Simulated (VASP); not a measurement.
# Nb (Im-3m) in VASP: single point with PBEsol

Aim: the single point of Nb with PBEsol.

Everything below comes from runs of VASP 6.6.1. Logs are shortened: lines on timing, memory, paths and dates and some standing lists are left out, and cuts for length are marked.

### 1 The cell of the first run

Symmetry: Im-3m, No. 229, cubic system. The conventional cell has a = 3.265 Å, b = 3.265 Å, c = 3.265 Å, α = 90.00°, β = 90.00°, γ = 90.00°. Within 3.7 Å of Nb (site symmetry m-3m) lie 14 Nb at 2.83 to 3.27 Å.

### 2 Single point, PBEsol, collinear spin, zero start

INCAR

```
ALGO = Normal ; EDIFF = 1E-6
ENCUT = 500 ; GGA = PS
GGA_COMPAT = False ; ISIF = 2
ISMEAR = -1 ; ISPIN = 2
LASPH = True ; LCHARG = False
LMAXMIX = 4 ; LORBIT = 11
LREAL = False ; LWAVE = False
MAGMOM = 0 0 ; NBANDS = 24
NELM = 200 ; PREC = Accurate
SIGMA = 0.05
```

KPOINTS

```
k-points
0
Gamma
  6 6 6
```

POSCAR

```
Nb
1.0
    3.2651278340      0.0000000000      0.0000000000
    0.0000000000      3.2651278340      0.0000000000
    0.0000000000      0.0000000000      3.2651278340
Nb
2
Direct
    0.0000000000      0.0000000000      0.0000000000
    0.5000000000      0.5000000000      0.5000000000
```

Potentials or basis: VASP PAW PBE potentials, release 64 (Nb_sv).

Run with:

```bash
$ cat potpaw_PBE.64/Nb_sv/POTCAR > POTCAR
$ mpirun -np 1 vasp_std > vasp.out
```

OUTCAR:

```text
EDIFF = 1E-6
   ENCUT = 500
   GGA = PS
   ISIF = 2
   ISMEAR = -1
   ISPIN = 2
   LASPH = True
   LORBIT = 11
   LREAL = False
   NELM = 200
   PREC = Accurate

 ion  position               nearest neighbor table
   1  0.000  0.000  0.000-   2 2.83   2 2.83   2 2.83   2 2.83   2 2.83   2 2.83   2 2.83   2 2.83

   2  0.500  0.500  0.500-   1 2.83   1 2.83   1 2.83   1 2.83   1 2.83   1 2.83   1 2.83   1 2.83

  LATTYP: Found a simple cubic cell.
 ALAT       =     3.2651278340

  Lattice vectors:

 A1 = (   3.2651278340,   0.0000000000,   0.0000000000)
 A2 = (   0.0000000000,   3.2651278340,   0.0000000000)
 A3 = (   0.0000000000,   0.0000000000,   3.2651278340)

Analysis of symmetry for initial positions (statically):
=====================================================================
 Subroutine PRICEL returns following result:

  LATTYP: Found a body centered cubic cell.
 ALAT       =     3.2651278340

  Lattice vectors:

 A1 = (   1.6325639170,   1.6325639170,  -1.6325639170)
 A2 = (  -1.6325639170,   1.6325639170,   1.6325639170)
 A3 = (   1.6325639170,  -1.6325639170,   1.6325639170)

   2 primitive cells build up your supercell.

 Routine SETGRP: Setting up the symmetry group for a
 simple cubic supercell.

 Subroutine GETGRP returns: Found 48 space group operations
 (whereof 48 operations were pure point group operations)
 out of a pool of 48 trial point group operations.

The static configuration has the point symmetry O_h .

Analysis of symmetry for dynamics (positions and initial velocities):
=====================================================================
 Subroutine PRICEL returns following result:

  LATTYP: Found a body centered cubic cell.
 ALAT       =     3.2651278340

  Lattice vectors:

 A1 = (   1.6325639170,   1.6325639170,  -1.6325639170)
 A2 = (  -1.6325639170,   1.6325639170,   1.6325639170)
 A3 = (   1.6325639170,  -1.6325639170,   1.6325639170)

   2 primitive cells build up your supercell.

 Routine SETGRP: Setting up the symmetry group for a
 simple cubic supercell.

 Subroutine GETGRP returns: Found 48 space group operations
 (whereof 48 operations were pure point group operations)
 out of a pool of 48 trial point group operations.

The dynamic configuration has the point symmetry O_h .

Analysis of structural, dynamic, and magnetic symmetry:
=====================================================================
 Subroutine PRICEL returns following result:

  LATTYP: Found a body centered cubic cell.
 ALAT       =     3.2651278340

  Lattice vectors:

 A1 = (   1.6325639170,   1.6325639170,  -1.6325639170)
 A2 = (  -1.6325639170,   1.6325639170,   1.6325639170)
 A3 = (   1.6325639170,  -1.6325639170,   1.6325639170)

   2 primitive cells build up your supercell.

 Routine SETGRP: Setting up the symmetry group for a
 simple cubic supercell.

 Subroutine GETGRP returns: Found 48 space group operations
 (whereof 48 operations were pure point group operations)
 out of a pool of 48 trial point group operations.

The overall configuration has the point symmetry O_h .

 Subroutine INISYM returns: Found 48 space group operations
 (whereof 48 operations are pure point group operations),
 and found     2 'primitive' translations

----------------------------------------------------------------------------------------

                                     Primitive cell

  volume of cell :      17.4049

  direct lattice vectors                    reciprocal lattice vectors
     1.632563917  1.632563917 -1.632563917     0.306266722  0.306266722  0.000000000
    -1.632563917  1.632563917  1.632563917     0.000000000  0.306266722  0.306266722
     1.632563917 -1.632563917  1.632563917     0.306266722  0.000000000  0.306266722

  length of vectors
     2.827683651  2.827683651  2.827683651     0.433126553  0.433126553  0.433126553

  position of ions in fractional coordinates (direct lattice)
     0.000000000  0.000000000  0.000000000

  ion indices of the primitive-cell ions
   primitive index   ion index
                 1           1

----------------------------------------------------------------------------------------

 KPOINTS: k-points

Automatic generation of k-mesh.
 Grid dimensions read from file:
 generate k-points for:    6    6    6

 Generating k-lattice:

  Cartesian coordinates                     Fractional coordinates (reciprocal lattice)
     0.051044454  0.000000000  0.000000000     0.166666667  0.000000000  0.000000000
     0.000000000  0.051044454  0.000000000     0.000000000  0.166666667  0.000000000
     0.000000000  0.000000000  0.051044454     0.000000000  0.000000000  0.166666667

  Length of vectors
     0.051044454  0.051044454  0.051044454

  Shift w.r.t. Gamma in fractional coordinates (k-lattice)
     0.000000000  0.000000000  0.000000000

 Subroutine IBZKPT returns following result:
 ===========================================

 Found     20 irreducible k-points:

 Following reciprocal coordinates:
            Coordinates               Weight
  0.000000  0.000000  0.000000      1.000000
  0.166667  0.000000  0.000000      6.000000
  0.333333  0.000000  0.000000      6.000000
  0.500000  0.000000  0.000000      3.000000
  0.166667  0.166667  0.000000     12.000000
  0.333333  0.166667  0.000000     24.000000
[... 12 lines left out ...]
  0.500000  0.500000  0.333333      6.000000
  0.500000  0.500000  0.500000      1.000000
   k-points           NKPTS =     20   k-points in BZ     NKDIM =     20   number of bands    NBANDS=     24
   number of dos      NEDOS =    301   number of ions     NIONS =      2
   total plane-waves  NPLWV =  13824
   dimension x,y,z NGX =    24 NGY =   24 NGZ =   24
   dimension x,y,z NGXF=    48 NGYF=   48 NGZF=   48
   ions per type =               2
   NGX,Y,Z   is equivalent  to a cutoff of  12.22, 12.22, 12.22 a.u.
   NGXF,Y,Z  is equivalent  to a cutoff of  24.44, 24.44, 24.44 a.u.
 SYSTEM =  unknown system
   PREC   = accura    normal or accurate (medium, high low for compatibility)
   ISTART =      0    job   : 0-new  1-cont  2-samecut
   ICHARG =      2    charge: 1-file 2-atom 10-const
   ISPIN  =      2    spin polarized calculation?
   LNONCOLLINEAR =      F non collinear calculations
   LSORBIT =      F    spin-orbit coupling
   LASPH  =      T    aspherical Exc in radial PAW
   ENCUT  =  500.0 eV  36.75 Ry    6.06 a.u.   5.95  5.95  5.95*2*pi/ulx,y,z
   NELM   =    200;   NELMIN=  2; NELMDL= -5     # of ELM steps
   EDIFF  = 0.1E-05   stopping-criterion for ELM
   LREAL  =      F    real-space projection
   EDIFFG = 0.1E-04   stopping-criterion for IOM
   NSW    =      0    number of steps for IOM
   IBRION =     -1    ionic relax: 0-MD 1-quasi-New 2-CG
   NFREE  =      0    steps in history (QN), initial steepest desc. (CG)
   ISIF   =      2    stress and relaxation
   ISYM   =      2    0-nonsym 1-usesym 2-fastsym
   POTIM  = 0.5000    time-step for ionic-motion
   TEBEG  =    0.0;   TEEND  =   0.0 temperature during run
   PSTRESS=    0.0 pullay stress
   NELECT =      26.0000    total number of electrons
   NUPDOWN=      -1.0000    fix difference up-down
   EMIN   =  10.00;   EMAX   =-10.00  energy-range for DOS
   EFERMI =   0.00;   METHOD = LEGACY
   ISMEAR =    -1;   SIGMA  =   0.05  broadening in eV -4-tet -1-fermi 0-gaus
   EFERMI_NEDOS =   21; number of points for ismear=-14 and -15
   IALGO  =     38    algorithm
   IMIX   =      4    mixing-type and parameters
     AMIX     =   0.40;   BMIX     =  1.00
     AMIX_MAG =   1.60;   BMIX_MAG =  1.00
  volume/ion in A,a.u.               =      17.40       117.45
  Fermi-wavevector in a.u.,A,eV,Ry     =   1.485362  2.806928 30.018554  2.206301
  Thomas-Fermi vector in A             =   2.598784
   LORBIT       =     11    0 simple, 1 ext, 2 COOP (PROOUT), +10 PAW based schemes
   GGA     = PS    functional components
   LHFCALC =     F    Hartree Fock is set to
   AEXX    =    0.0000 exact exchange contribution
   IVDW    =     0    specifies the selected vdW correction
   LEPSILON=     F    determine dielectric tensor
   LRPA    =     F    only Hartree local field effects (RPA)
 spin polarized calculation
  energy-cutoff  :      500.00
  volume of cell :       34.81
 maximum number of plane-waves:       912
 NGX is ok and might be reduce to    24

 number of electron      25.9999998 magnetization       0.0000012

 number of electron      25.9999998 magnetization      -0.0000016

 Free energy of the ion-electron system (eV)
  ---------------------------------------------------
  ext. energy  EPLUGINS =         0.00000000
  ---------------------------------------------------
  free energy    TOTEN  =       -21.95876744 eV

  energy without entropy =      -21.94499430  energy(sigma->0) =      -21.95188087

 E-fermi :  11.4834     XC(G=0): -12.8053

 val. band max:       11.3708445051   @ k =   0.5000   0.1667   0.1667
 cond. band min:      11.5319721972   @ k =   0.5000   0.5000   0.3333
 fundamental gap:      0.1611276921
 Fermi energy:        11.4833718574

 spin component 1

 k-point     1 :       0.0000    0.0000    0.0000
  band No.  band energies     occupation
      1     -42.6801      1.00000
      2     -42.1982      1.00000
      3     -18.9549      1.00000
      4     -18.9549      1.00000
      5     -18.9549      1.00000
      6     -17.9183      1.00000
[... 529 lines left out ...]
     23      23.8708      0.00000
     24      23.8708      0.00000
 Fermi energy:        11.4833718574

 spin component 2

 k-point     1 :       0.0000    0.0000    0.0000
  band No.  band energies     occupation
      1     -42.6801      1.00000
      2     -42.1982      1.00000
      3     -18.9549      1.00000
      4     -18.9549      1.00000
      5     -18.9549      1.00000
      6     -17.9183      1.00000
[... 529 lines left out ...]
     23      23.8708      0.00000
     24      23.8708      0.00000

------------------------ aborting loop because EDIFF is reached ----------------------------------------

  FORCE on cell =-STRESS in cart. coord.  units (eV):
  Direction    XX          YY          ZZ          XY          YZ          ZX
  --------------------------------------------------------------------------------------
  -------------------------------------------------------------------------------------
  Total       -0.0860893     -0.0860893     -0.0860893     -0.0000000     -0.0000000      0.0000000
  in kB       -3.9624058     -3.9624058     -3.9624058     -0.0000000     -0.0000000      0.0000000
  external PRESSURE =      -3.9624058 kB  Pullay stress =       0.0000000 kB

 VOLUME and BASIS-vectors are now :
 -----------------------------------------------------------------------------
  energy-cutoff  :      500.00
  volume of cell :       34.81
      direct lattice vectors                 reciprocal lattice vectors
     3.265127834  0.000000000  0.000000000     0.306266722  0.000000000  0.000000000
     0.000000000  3.265127834  0.000000000     0.000000000  0.306266722  0.000000000
     0.000000000  0.000000000  3.265127834     0.000000000  0.000000000  0.306266722

 POSITION                                       TOTAL-FORCE (eV/Angst)
 -----------------------------------------------------------------------------------
      0.00000      0.00000      0.00000         0.000000      0.000000      0.000000
      1.63256      1.63256      1.63256        -0.000000     -0.000000     -0.000000
 -----------------------------------------------------------------------------------
    total drift:                                0.000000      0.000000     -0.000000

  FREE ENERGIE OF THE ION-ELECTRON SYSTEM (eV)
  ---------------------------------------------------
  free  energy   TOTEN  =       -21.9587674366 eV

  energy  without entropy=      -21.9449943030  energy(sigma->0) =      -21.95188087

 total charge

# of ion       s       p       d       tot
------------------------------------------
    1        2.227   5.995   2.560  10.782
    2        2.227   5.995   2.560  10.782
--------------------------------------------------
tot          4.454  11.989   5.120  21.564

 magnetization (x)

# of ion       s       p       d       tot
------------------------------------------
    1        0.000   0.000  -0.000   0.000
    2        0.000   0.000  -0.000   0.000
--------------------------------------------------
tot          0.000   0.000  -0.000   0.000
```

Run time: 29 s. Hardware: 1 thread of Intel Xeon 8481C, shared host; peak memory 0.15 GiB.

What came out:

| Item | Value |
| --- | --- |
| Free energy | -21.9588 eV |
| Pressure | -0.4 GPa |
| Band gap on the k mesh | zero (filled and empty bands overlap) |
| Net moment | 0.00 μB per cell |
| Valence electrons inside the program's atomic spheres | Nb 10.78 |

Caveat: the PAW data sets were made with another functional, which shifts forces and pressure a little.

The gap in the log of VASP goes by the Fermi energy; the results here count the filled bands.